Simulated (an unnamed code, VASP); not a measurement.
## Two plane-wave programs on TiS2

File INCAR:

```
PREC = Accurate
ENCUT = 500
EDIFF = 1E-6
ISMEAR = 1
SIGMA = 0.1
LREAL = F
LASPH = T
NELM = 120
ALGO = Normal
ISIF = 2
LWAVE = F
LCHARG = F
GGA = PS
NBANDS = 19
GGA_COMPAT = F
```

File KPOINTS:

```
regular mesh
0
Gamma
  9 9 5
```

POSCAR

```
TiS2
1.0
    3.4120000000      0.0000000000      0.0000000000
   -1.7060000000      2.9548786777      0.0000000000
    0.0000000000      0.0000000000      5.6950000000
Ti S
1 2
Direct
    0.0000000000      0.0000000000      0.0000000000
    0.6666666667      0.3333333333      0.7500000000
    0.3333333333      0.6666666667      0.2500000000
```

The input input.yaml:

```yaml
crystal:
  lattice: { a: 3.412, b: 3.412, c: 5.695, alpha: 90.0, beta: 90.0, gamma: 120.0 }
  space_group: 164
  reduce_to_primitive: true
  atoms:
    - { symbol: Ti, wyckoff: "1a", position: [0.0, 0.0, 0.0] }
    - { symbol: S, wyckoff: "2d", position: [0.6666666667, 0.3333333333, 0.75] }
hamiltonian:
  xc: pbesol
  pseudopotentials: { kind: paw }
kpoints:
  mp_grid: { grid: [9, 9, 5] }
scf:
  occupations: { method: cold, width: 0.1 }
  n_extra_bands: 7
output:
  forces: true
  stress: true
  eigenvalues: true
  dos: { projected: false, de: 0.05, nscf_kmesh: { grid: [14, 14, 8] } }
```

Alike in both runs: functional PBEsol; k mesh 9 × 9 × 5; no spin polarisation.

|  | VASP | unnamed code |
| --- | --- | --- |
| version | VASP 6.6.1 | unnamed code |
| potentials or method | VASP PAW PBE potentials, release 64 (Ti_sv, S) | unnamed-code PAW |
| plane-wave cutoff (eV) | 500 | 420 |
| occupations | methfessel-paxton of order 1, width 0.1 eV | cold, width 0.1 eV |
| valence electrons in the cell | 24 | 24 |
| task | single point | density of states |

|  | VASP | unnamed code | unnamed code less VASP |
| --- | --- | --- | --- |
| gap on the k mesh at the Fermi level (eV) | none | none | - |
| pressure (GPa) | -3.5 | -3.6 | -0.05 |
| traceless stress, the component that is largest in VASP (GPa) | 1.15 | 1.06 | -0.084 |
| rms of the force components (eV/Å) | 0.124 | 0.129 | +0.0052 |

VASP's potentials were made for PBE, not for PBEsol. Atom by atom the forces differ by 0.005 eV/Å (rms over components). A gap of «none» marks a metal or a gap that the smearing closes.

Run times:

- unnamed code: 2.5 s of wall time on 2 threads of an Intel Xeon Platinum 8375C (Ice Lake), started by `dft run input.yaml --threads 2 --pin off --max-ram 5120MiB --backend cpu --events-out ev --progress --plain --runs-dir out`.

Each run was timed once on a shared host, so it is rough. A time includes anything else that the run computed. The unnamed code was a development build.
